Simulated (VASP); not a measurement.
Input of a VASP 6.6.1 run:

File INCAR:

```
  PREC = Accurate
  ENCUT = 500
  EDIFF = 1E-6
  ISMEAR = 0
  SIGMA = 0.2
  LREAL = F
  LASPH = T
  NELM = 200
  ALGO = Normal
  ISIF = 2
  LWAVE = F
  LCHARG = F
  GGA = PE
  NBANDS = 30
  GGA_COMPAT = F
  LMAXMIX = 6
```

File KPOINTS:

```
Automatic mesh
0
Gamma
  3 3 3
```

POSCAR

```
LaSi3S3
1.0
    5.5141836760      0.0000000000      0.0000000000
    0.0000000000      5.5141836760      0.0000000000
    0.0000000000      0.0000000000      5.5141836760
La Si S
1 3 3
Direct
    0.0000000000      0.0000000000      0.0000000000
    0.5000000000      0.0000000000      0.0000000000
    0.0000000000      0.5000000000      0.0000000000
    0.0000000000      0.0000000000      0.5000000000
    0.0000000000      0.5000000000      0.5000000000
    0.5000000000      0.0000000000      0.5000000000
    0.5000000000      0.5000000000      0.0000000000
```

Potentials or basis: VASP PAW PBE potentials, release 64 (La, Si, S).

The run is started by

```console
$ cat potpaw_PBE.64/La/POTCAR potpaw_PBE.64/Si/POTCAR potpaw_PBE.64/S/POTCAR > POTCAR
$ mpirun -np 1 vasp_std > vasp.out
```

Problem. Estimate the pressure.

Solution. -0.1 GPa.

Problem. Estimate the band gap on the k mesh.

Solution. Zero (an odd number of electrons rules out a gap without spin polarisation).

Caveat: the k points lie up to 0.38 Å⁻¹ apart, too coarse for converged energies and pressures of a metal; spin-orbit coupling is left out, which moves the levels of the heavy elements; an odd number of electrons without spin polarisation forces a metal; a magnetic or distorted state may lie lower.

The PBE single point behind this (7 atoms in its input) took 53 s (wall time) on one MPI rank of Intel Xeon 8481C. The host was shared with other jobs, which can slow a run.
